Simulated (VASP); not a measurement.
# CoSn (P6/mmm) in VASP: a series of runs, part 2 of 2

VASP 6.6.1. Earlier steps stand in the parts before.

**4. Single point, PBE**

This run uses another cell than the first one, of 17.13 Å³/atom.

Input file INCAR:

```
ALGO = Fast
EDIFF = 1E-7
ENCUT = 520
GGA = PE
ISIF = 2
ISMEAR = 0
LASPH = True
LCHARG = False
LREAL = False
LWAVE = False
NBANDS = 44
NELM = 80
PREC = Accurate
SIGMA = 0.05
```

Input file KPOINTS:

```
k-points
0
Gamma
  10 10 10
```

Input file POSCAR:

```
CoSn
1.0
    5.2956988483      0.0000000000      0.0000000000
   -2.6478494242      4.5862097334      0.0000000000
    0.0000000000      0.0000000000      4.2312003079
Co Sn
3 3
Direct
    0.0000000000      0.5000000000      0.0000000000
    0.5000000000      0.5000000000      0.0000000000
    0.5000000000      0.0000000000      0.0000000000
    0.6666666667      0.3333333333      0.5000000000
    0.3333333333      0.6666666667      0.5000000000
    0.0000000000      0.0000000000      0.0000000000
```

Potentials or basis: VASP PAW PBE potentials, release 64 (Co, Sn_d).

On the command line:

```sh
$ cat potpaw_PBE.64/Co/POTCAR potpaw_PBE.64/Sn_d/POTCAR > POTCAR
$ mpirun -np 1 vasp_std > vasp.out
```

OUTCAR:

```text
EDIFF = 1E-7
   ENCUT = 520
   GGA = PE
   ISIF = 2
   ISMEAR = 0
   LASPH = True
   LREAL = False
   NELM = 80
   PREC = Accurate

 ion  position               nearest neighbor table
   1  0.000  0.500  0.000-   4 2.61   5 2.61   4 2.61   5 2.61   3 2.65   3 2.65   2 2.65   2 2.65
                             6 2.65   6 2.65
   2  0.500  0.500  0.000-   4 2.61   5 2.61   4 2.61   5 2.61   6 2.65   6 2.65   1 2.65   1 2.65
                             3 2.65   3 2.65
   3  0.500  0.000  0.000-   4 2.61   5 2.61   4 2.61   5 2.61   1 2.65   1 2.65   6 2.65   6 2.65
                             2 2.65   2 2.65
   4  0.667  0.333  0.500-   1 2.61   1 2.61   3 2.61   3 2.61   2 2.61   2 2.61   5 3.06   5 3.06
                             5 3.06   6 3.72   6 3.72   6 3.72   6 3.72   6 3.72   6 3.72
   5  0.333  0.667  0.500-   1 2.61   1 2.61   3 2.61   3 2.61   2 2.61   2 2.61   4 3.06   4 3.06
                             4 3.06   6 3.72   6 3.72   6 3.72   6 3.72   6 3.72   6 3.72
   6  0.000  0.000  0.000-   2 2.65   2 2.65   3 2.65   3 2.65   1 2.65   1 2.65   5 3.72   4 3.72
                             5 3.72   4 3.72   4 3.72   5 3.72   5 3.72   4 3.72   5 3.72   5 3.72

  LATTYP: Found a hexagonal cell.
 ALAT       =     5.2956988483
 C/A-ratio  =     0.7989880900

  Lattice vectors:

 A1 = (   5.2956988483,   0.0000000000,   0.0000000000)
 A2 = (  -2.6478494242,   4.5862097334,   0.0000000000)
 A3 = (   0.0000000000,   0.0000000000,   4.2312003079)

Analysis of symmetry for initial positions (statically):
=====================================================================
 Subroutine PRICEL returns:
 Original cell was already a primitive cell.

 Routine SETGRP: Setting up the symmetry group for a
 hexagonal supercell.

 Subroutine GETGRP returns: Found 24 space group operations
 (whereof 24 operations were pure point group operations)
 out of a pool of 24 trial point group operations.

The static configuration has the point symmetry D_6h.

Analysis of symmetry for dynamics (positions and initial velocities):
=====================================================================
 Subroutine PRICEL returns:
 Original cell was already a primitive cell.

 Routine SETGRP: Setting up the symmetry group for a
 hexagonal supercell.

 Subroutine GETGRP returns: Found 24 space group operations
 (whereof 24 operations were pure point group operations)
 out of a pool of 24 trial point group operations.

The dynamic configuration has the point symmetry D_6h.

 Subroutine INISYM returns: Found 24 space group operations
 (whereof 24 operations are pure point group operations),
 and found     1 'primitive' translations

----------------------------------------------------------------------------------------

                                     Primitive cell

  volume of cell :     102.7639

  direct lattice vectors                    reciprocal lattice vectors
     5.295698848  0.000000000  0.000000000     0.188832490  0.109022489  0.000000000
    -2.647849424  4.586209733  0.000000000     0.000000000  0.218044978  0.000000000
     0.000000000  0.000000000  4.231200308     0.000000000  0.000000000  0.236339555

  length of vectors
     5.295698848  5.295698848  4.231200308     0.218044978  0.218044978  0.236339555

  position of ions in fractional coordinates (direct lattice)
     0.000000000  0.500000000  0.000000000
     0.500000000  0.500000000  0.000000000
     0.500000000  0.000000000  0.000000000
[... 65 lines left out ...]
 [... further k-points ...]
   k-points           NKPTS =     84   k-points in BZ     NKDIM =     84   number of bands    NBANDS=     44
   number of dos      NEDOS =    301   number of ions     NIONS =      6
   total plane-waves  NPLWV =  51200
   dimension x,y,z NGX =    40 NGY =   40 NGZ =   32
   dimension x,y,z NGXF=    80 NGYF=   80 NGZF=   64
   ions per type =               3   3
   NGX,Y,Z   is equivalent  to a cutoff of  12.56, 12.56, 12.57 a.u.
   NGXF,Y,Z  is equivalent  to a cutoff of  25.11, 25.11, 25.15 a.u.
 SYSTEM =  unknown system
   PREC   = accura    normal or accurate (medium, high low for compatibility)
   ISTART =      0    job   : 0-new  1-cont  2-samecut
   ICHARG =      2    charge: 1-file 2-atom 10-const
   ISPIN  =      1    spin polarized calculation?
   LNONCOLLINEAR =      F non collinear calculations
   LSORBIT =      F    spin-orbit coupling
   LASPH  =      T    aspherical Exc in radial PAW
   ENCUT  =  520.0 eV  38.22 Ry    6.18 a.u.   9.85  9.85  7.87*2*pi/ulx,y,z
   NELM   =     80;   NELMIN=  2; NELMDL= -5     # of ELM steps
   EDIFF  = 0.1E-06   stopping-criterion for ELM
   LREAL  =      F    real-space projection
   EDIFFG = 0.1E-05   stopping-criterion for IOM
   NSW    =      0    number of steps for IOM
   IBRION =     -1    ionic relax: 0-MD 1-quasi-New 2-CG
   NFREE  =      0    steps in history (QN), initial steepest desc. (CG)
   ISIF   =      2    stress and relaxation
   ISYM   =      2    0-nonsym 1-usesym 2-fastsym
   POTIM  = 0.5000    time-step for ionic-motion
   TEBEG  =    0.0;   TEEND  =   0.0 temperature during run
   PSTRESS=    0.0 pullay stress
   NELECT =      69.0000    total number of electrons
   NUPDOWN=      -1.0000    fix difference up-down
   EMIN   =  10.00;   EMAX   =-10.00  energy-range for DOS
   EFERMI =   0.00;   METHOD = LEGACY
   ISMEAR =     0;   SIGMA  =   0.05  broadening in eV -4-tet -1-fermi 0-gaus
   EFERMI_NEDOS =   21; number of points for ismear=-14 and -15
   IALGO  =     68    algorithm
   IMIX   =      4    mixing-type and parameters
     AMIX     =   0.40;   BMIX     =  1.00
     AMIX_MAG =   1.60;   BMIX_MAG =  1.00
  volume/ion in A,a.u.               =      17.13       115.58
  Fermi-wavevector in a.u.,A,eV,Ry     =   1.433544  2.709005 27.960619  2.055048
  Thomas-Fermi vector in A             =   2.553050
   LORBIT       =      0    0 simple, 1 ext, 2 COOP (PROOUT), +10 PAW based schemes
   GGA     = PE    functional components
   LHFCALC =     F    Hartree Fock is set to
   AEXX    =    0.0000 exact exchange contribution
   IVDW    =     0    specifies the selected vdW correction
   LEPSILON=     F    determine dielectric tensor
   LRPA    =     F    only Hartree local field effects (RPA)
 non-spin polarized calculation
 RMM-DIIS sequential band-by-band and
 Gauss-broadening in eV      SIGMA  =   0.05
  energy-cutoff  :      520.00
  volume of cell :      102.76
 maximum number of plane-waves:      2788
 NGX is ok and might be reduce to    40
   NGX = 19   NGY = 19   NGZ = 15

 number of electron      69.0000014 magnetization

 Free energy of the ion-electron system (eV)
  ---------------------------------------------------
  ext. energy  EPLUGINS =         0.00000000
  ---------------------------------------------------
  free energy    TOTEN  =       -33.25280008 eV

  energy without entropy =      -33.25107708  energy(sigma->0) =      -33.25193858

 E-fermi :   9.7528     XC(G=0): -11.7049

 val. band max:        9.7424366837   @ k =   0.2000   0.2000   0.3000
 cond. band min:       9.7752563027   @ k =   0.0000   0.0000   0.4000
 fundamental gap:      0.0328196190
 Fermi energy:         9.7527849748

 k-point     1 :       0.0000    0.0000    0.0000
  band No.  band energies     occupation
      1     -11.7548      2.00000
      2     -11.6427      2.00000
      3     -11.6427      2.00000
      4     -11.6229      2.00000
      5     -11.6229      2.00000
      6     -11.5203      2.00000
[... 1117 lines left out ...]
     43      14.7560      0.00000
     44      16.1293      0.00000

 [... further k-points ...]

------------------------ aborting loop because EDIFF is reached ----------------------------------------

  FORCE on cell =-STRESS in cart. coord.  units (eV):
  Direction    XX          YY          ZZ          XY          YZ          ZX
  --------------------------------------------------------------------------------------
  -------------------------------------------------------------------------------------
  Total       -0.0106296     -0.0106296     -0.0801142      0.0000000      0.0000000     -0.0000000
  in kB       -0.1657252     -0.1657252     -1.2490491      0.0000000      0.0000000     -0.0000000
  external PRESSURE =      -0.5268332 kB  Pullay stress =       0.0000000 kB

 VOLUME and BASIS-vectors are now :
 -----------------------------------------------------------------------------
  energy-cutoff  :      520.00
  volume of cell :      102.76
      direct lattice vectors                 reciprocal lattice vectors
     5.295698848  0.000000000  0.000000000     0.188832490  0.109022489  0.000000000
    -2.647849424  4.586209733  0.000000000     0.000000000  0.218044978  0.000000000
     0.000000000  0.000000000  4.231200308     0.000000000  0.000000000  0.236339555

 POSITION                                       TOTAL-FORCE (eV/Angst)
 -----------------------------------------------------------------------------------
     -1.32392      2.29310      0.00000         0.000000      0.000000      0.000000
      1.32392      2.29310      0.00000         0.000000      0.000000      0.000000
      2.64785      0.00000      0.00000         0.000000      0.000000      0.000000
      2.64785      1.52874      2.11560         0.000000     -0.000000      0.000000
     -0.00000      3.05747      2.11560        -0.000000      0.000000      0.000000
      0.00000      0.00000      0.00000         0.000000      0.000000      0.000000
 -----------------------------------------------------------------------------------
    total drift:                               -0.000000      0.000000     -0.000000

  FREE ENERGIE OF THE ION-ELECTRON SYSTEM (eV)
  ---------------------------------------------------
  free  energy   TOTEN  =       -33.2528000794 eV

  energy  without entropy=      -33.2510770779  energy(sigma->0) =      -33.25193858
```

Wall time 3.3 min (1 thread of Intel Xeon 6975P-C (Granite Rapids), shared host); peak memory 0.42 GiB.

Results:

| Item | Value |
| --- | --- |
| Free energy | -33.2528 eV |
| Pressure | -0.1 GPa |
| Band gap on the k mesh | zero (an odd number of electrons rules out a gap without spin polarisation) |

Caveat: spin-orbit coupling is left out, which moves the levels of the heavy elements; the run has no spin polarisation. Spin polarisation is off, so any magnetic state and its effect on volume and gap are missing.

**5. Summary**

| cell | gap on the mesh (eV) | pressure (GPa) |
| --- | --- | --- |
| a = 5.224, b = 5.224, c = 4.174 Å, angles 90.0, 90.0, 120.0°, 6 atoms | none | 5.7 |
| a = 5.260, b = 5.260, c = 4.203 Å, angles 90.0, 90.0, 120.0°, 6 atoms | none | 2.7 |
| a = 5.296, b = 5.296, c = 4.231 Å, angles 90.0, 90.0, 120.0°, 6 atoms | none | -0.1 |

Alike in all rows: task single point; level PBE; potentials or basis VASP PAW PBE potentials, release 64 (Co, Sn_d); no spin polarisation; k mesh 10 × 10 × 10; cutoff (eV) 520; smearing gaussian 0.05 eV.

Caveats: spin-orbit coupling is left out, which moves the levels of the heavy elements; the run has no spin polarisation; the cell stands under pressure (at least some runs).

Total energies depend on the potentials used, so only differences within one code and one set of settings carry meaning.

The gap in the log of VASP goes by the Fermi energy; the results here count the filled bands.